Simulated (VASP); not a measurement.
# SiO2 in VASP: a series of runs, part 2 of 2

VASP 6.6.1.

## 3. Single point, LDA (biaxial strain in the a-b plane: -2.0 %, then relaxed in part)

Contents of INCAR:

```
SYSTEM = SiO2
PREC = Accurate
ENCUT = 600
EDIFF = 1E-6
ISMEAR = 0
SIGMA = 0.02
LREAL = .False.
LASPH = .True.
NELM = 120
ALGO = Normal
ISIF = 2
LWAVE = .False.
LCHARG = .True.
GGA = CA
LELF = .True.
LVHAR = .True.
NBANDS = 44
GGA_COMPAT = .False.
```

Contents of KPOINTS:

```
regular mesh
0
Gamma
  4 6 6
  0 0 0
```

Contents of POSCAR:

```
SiO2
1.0
    8.0879259815      0.0000000000      0.0000000000
    0.0000000000      4.3115598975      2.3973066084
    0.0000000000     -4.3798134876      2.5158656944
Si O
4 8
Direct
    0.9380917859      0.6684638025      0.3399497903
    0.4377642027      0.3402512142      0.6694665264
    0.5619082141      0.6684638025      0.3399497903
    0.0622357973      0.3402512142      0.6694665264
    0.0102392774      0.6177648499      0.6080989604
    0.5555037556      0.0409863795      0.4644447760
    0.2500000000      0.2322429498      0.5653749384
    0.4535276156      0.4684879111      0.0321526338
    0.7500000000      0.5498537261      0.2604046777
    0.0464723844      0.4684879111      0.0321526338
    0.4897607226      0.6177648499      0.6080989604
    0.9444962444      0.0409863795      0.4644447760
```

Potentials or basis: VASP PAW LDA potentials, release 64 (Si, O).

On the command line:

```
$ cat potpaw_LDA.64/Si/POTCAR potpaw_LDA.64/O/POTCAR > POTCAR
$ mpirun -np 1 vasp_std > vasp.out
```

OUTCAR:

```text
SYSTEM = SiO2
   PREC = Accurate
   ENCUT = 600
   EDIFF = 1E-6
   ISMEAR = 0
   LREAL = .False.
   LASPH = .True.
   NELM = 120
   ISIF = 2
   GGA = CA

 ion  position               nearest neighbor table
   1  0.938  0.668  0.340-   9 1.60  10 1.61  12 1.61   5 1.61   4 3.01   4 3.03   3 3.04   4 3.07

   2  0.438  0.340  0.669-   8 1.61   7 1.61   6 1.61  11 1.61   3 3.01   3 3.03   4 3.04   3 3.07

   3  0.562  0.668  0.340-   9 1.60   8 1.61   6 1.61  11 1.61   2 3.01   2 3.03   1 3.04   2 3.07

   4  0.062  0.340  0.669-  10 1.61   7 1.61  12 1.61   5 1.61   1 3.01   1 3.03   2 3.04   1 3.07

[... 1366 lines left out ...]
 -----------------------------------------------------------------------------
  energy-cutoff  :      600.00
  volume of cell :      172.65
      direct lattice vectors                 reciprocal lattice vectors
     8.087925981  0.000000000  0.000000000     0.123641092  0.000000000  0.000000000
     0.000000000  4.311559897  2.397306608     0.000000000  0.117855364  0.205171728
     0.000000000 -4.379813488  2.515865694     0.000000000 -0.112301481  0.201974399

 POSITION                                       TOTAL-FORCE (eV/Angst)
 -----------------------------------------------------------------------------------
      7.58722      1.39321      2.45778         0.003109     -0.003243     -0.007337
      3.54060     -1.46513      2.49997        -0.001653     -0.002077      0.005289
      4.54467      1.39321      2.45778        -0.003109     -0.003243     -0.007337
      0.50336     -1.46513      2.49997         0.001653     -0.002077      0.005289
      0.08281      0.00017      3.01087         0.004222      0.002050      0.027824
      4.49287     -1.85747      1.26674         0.024047      0.017906     -0.000511
      2.02198     -1.47491      1.97916         0.000000      0.002018     -0.026492
      3.66810      1.87909      1.20400        -0.014475     -0.010602     -0.000718
      6.06594      1.23020      1.97331         0.000000     -0.010087     -0.022603
      0.37587      1.87909      1.20400         0.014475     -0.010602     -0.000718
      3.96115      0.00017      3.01087        -0.004222      0.002050      0.027824
      7.63902     -1.85747      1.26674        -0.024047      0.017906     -0.000511
 -----------------------------------------------------------------------------------
    total drift:                               -0.000000     -0.000325     -0.000075

  FREE ENERGIE OF THE ION-ELECTRON SYSTEM (eV)
  ---------------------------------------------------
  free  energy   TOTEN  =      -103.7307128372 eV

  energy  without entropy=     -103.7307128372  energy(sigma->0) =     -103.73071284
```

OSZICAR:

```text
N       E                     dE             d eps       ncg     rms          rms(c)
DAV:   1     0.427865714885E+03    0.42787E+03   -0.35326E+04  5280   0.148E+03
DAV:   2    -0.836397874748E+02   -0.51151E+03   -0.49279E+03  6832   0.324E+02
DAV:   3    -0.116875616058E+03   -0.33236E+02   -0.33081E+02  6504   0.878E+01
DAV:   4    -0.117325586017E+03   -0.44997E+00   -0.44912E+00  6624   0.112E+01
DAV:   5    -0.117333776485E+03   -0.81905E-02   -0.81850E-02  6468   0.149E+00    0.304E+01
DAV:   6    -0.104110465984E+03    0.13223E+02   -0.50869E+01  6172   0.327E+01    0.151E+01
DAV:   7    -0.103876162633E+03    0.23430E+00   -0.14946E+00  6208   0.510E+00    0.522E+00
DAV:   8    -0.103751240244E+03    0.12492E+00   -0.83111E-02  6528   0.170E+00    0.203E+00
DAV:   9    -0.103729077635E+03    0.22163E-01   -0.32363E-02  6648   0.107E+00    0.298E-01
DAV:  10    -0.103730607280E+03   -0.15296E-02   -0.35064E-03  5960   0.291E-01    0.114E-01
DAV:  11    -0.103730681694E+03   -0.74414E-04   -0.79737E-04  6240   0.150E-01    0.165E-02
DAV:  12    -0.103730702536E+03   -0.20842E-04   -0.33006E-05  6268   0.276E-02    0.120E-02
DAV:  13    -0.103730711171E+03   -0.86353E-05   -0.48412E-06  5288   0.109E-02    0.801E-03
DAV:  14    -0.103730712731E+03   -0.15601E-05   -0.25586E-06  4876   0.805E-03    0.241E-03
DAV:  15    -0.103730712837E+03   -0.10590E-06   -0.30489E-07  4328   0.384E-03
   1 F= -.10373071E+03 E0= -.10373071E+03  d E =-.629303E-28
```

stdout:

```text
POSCAR found type information on POSCAR SiO
 POSCAR found :  2 types and      12 ions
 scaLAPACK will be used
 LDA part: xc-table for (Slater(with rela. corr.)+CA(PZ))
 , standard interpolation
 POSCAR, INCAR and KPOINTS ok, starting setup
 FFT: planning ... GRIDC
 FFT: planning ... GRID_SOFT
 FFT: planning ... GRID
 WAVECAR not read
 entering main loop
```

Run time: 7.9 min. Hardware: 1 thread of Intel Xeon Platinum 8259CL at 2.50GHz (Skylake/Cascade Lake), shared host; peak memory 0.51 GiB.

What came out:

```
Free energy            : -103.7307 eV
Pressure               : 1.3 GPa
Largest force          : 0.030 eV/Å
Band gap on the k mesh : 5.74 eV
```

Forces in eV/Å, atoms in the order of the input:
```
Si   0.003 -0.003 -0.007
Si  -0.002 -0.002  0.005
Si  -0.003 -0.003 -0.007
Si   0.002 -0.002  0.005
O    0.004  0.002  0.028
O    0.024  0.018 -0.001
O    0.000  0.002 -0.026
O   -0.014 -0.011 -0.001
O    0.000 -0.010 -0.023
O    0.014 -0.011 -0.001
O   -0.004  0.002  0.028
O   -0.024  0.018 -0.001
```

Stress tensor (GPa, compression positive):
```
2.03 0.00 0.00
0.00 1.28 0.53
0.00 0.53 0.58
```

Caveat: the cell differs from its parent crystal (biaxial strain in the a-b plane: -2.0 %, then relaxed in part). A k mesh can miss the band edges.
